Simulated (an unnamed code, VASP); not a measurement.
## One calculation of ZnS, two programs

Contents of POSCAR:

```
ZnS
1.0
    2.7079894947      2.7079894947      0.0000000000
   -2.7079894947      2.7079894947      0.0000000000
    0.0000000000      2.7079894947      2.6785350867
Zn S
1 1
Direct
    0.7500000000      0.2500000000      0.5000000000
    0.0000000000      0.0000000000      0.0000000000
```

The input INCAR.step1:

```
SYSTEM = ZnS
PREC = Accurate ; ENCUT = 520
ISMEAR = 0 ; SIGMA = 0.01
LREAL = .FALSE. ; LASPH = .TRUE.
NELM = 100 ; NBANDS = 16
GGA = PE ; ALGO = Normal
EDIFF = 1E-4 ; LWAVE = .TRUE.
LCHARG = .FALSE.
```

The input INCAR.step2:

```
SYSTEM = ZnS
PREC = Accurate ; ENCUT = 520
EDIFF = 1E-7 ; ISMEAR = 0
SIGMA = 0.01 ; LREAL = .FALSE.
LASPH = .TRUE. ; NELM = 100
ALGO = Normal ; ISIF = 2
LWAVE = .FALSE. ; LCHARG = .TRUE.
METAGGA = R2SCAN ; LMIXTAU = .TRUE.
LELF = .TRUE. ; LVHAR = .TRUE.
NBANDS = 16 ; ISTART = 1
```

KPOINTS

```
regular mesh
0
G
  8 8 8
  0 0 0
```

Input for the unnamed code:

```yaml
crystal:
  lattice:
    - [2.70798949473, 2.70798949473, 0.0]
    - [-2.70798949473, 2.70798949473, 0.0]
    - [0.0, 2.70798949473, 2.67853508672]
  atoms:
    - { symbol: Zn, position: [0.75, 0.25, 0.5] }
    - { symbol: S, position: [0.0, 0.0, 0.0] }
kpoints:
  mp_grid: { grid: [8, 8, 8] }
scf:
  occupations: { method: fixed }
  convergence: { dr2_threshold: 1.0e-10 }
hamiltonian:
  xc: r2scan
  pseudopotentials: { kind: paw }
output:
  forces: true
  stress: true
  eigenstates:
    kpoints:
      - [0.0, 0.0, 0.0]
      - [-0.5, -0.5, -0.5]
      - [-0.5, 0.5, 0.0]
      - [0.0, 0.0, -0.5]
      - [0.0, -0.5, -0.5]
      - [0.0, 0.5, 0.0]
      - [-0.5, 0.0, 0.0]
      - [-0.5, 0.0, -0.5]
  eigenvalues: true
```

Change from the starting cell: film at in-plane strain +0.005.

Alike in both runs: task single point; functional r2SCAN; k mesh 8 × 8 × 8; no spin polarisation.

```csv
,VASP,unnamed code
version,VASP 6.6.1,unnamed code
potentials or method,"VASP PAW PBE potentials, release 64 (Zn, S)","PAW with the unnamed code's default frozen-core files, scalar-relativistic"
plane-wave cutoff (eV),520,500
occupations,"gaussian, width 0.01 eV",fixed
valence electrons in the cell,18,18
```

|  | VASP | unnamed code | unnamed code less VASP |
| --- | --- | --- | --- |
| gap on the k mesh at the Fermi level (eV) | 2.67 | 2.66 | -0.010 |
| pressure (GPa) | -0.3 | -0.3 | -0.04 |
| traceless stress, the component that is largest in VASP (GPa) | 0.28 | 0.31 | +0.031 |

VASP's potentials were made for PBE, not for r2SCAN.

How long it took:

|  | unnamed code | VASP |
| --- | --- | --- |
| wall time | 9.7 s | not given |
| run on | 1 thread | 1 core |
| processor | Arm Neoverse V1 | AMD EPYC 7R13 (Zen 3) |
| launch command | `dft run input.yaml --threads 1 --pin off --max-ram 3072MiB --backend cpu --events-out ev --progress --plain --runs-dir out` | `mpirun -np 1 vasp_std > vasp.out` |

Each run was timed once on a host shared with other jobs, which can slow it. A time includes anything else that the run computed. The unnamed code was a development build.
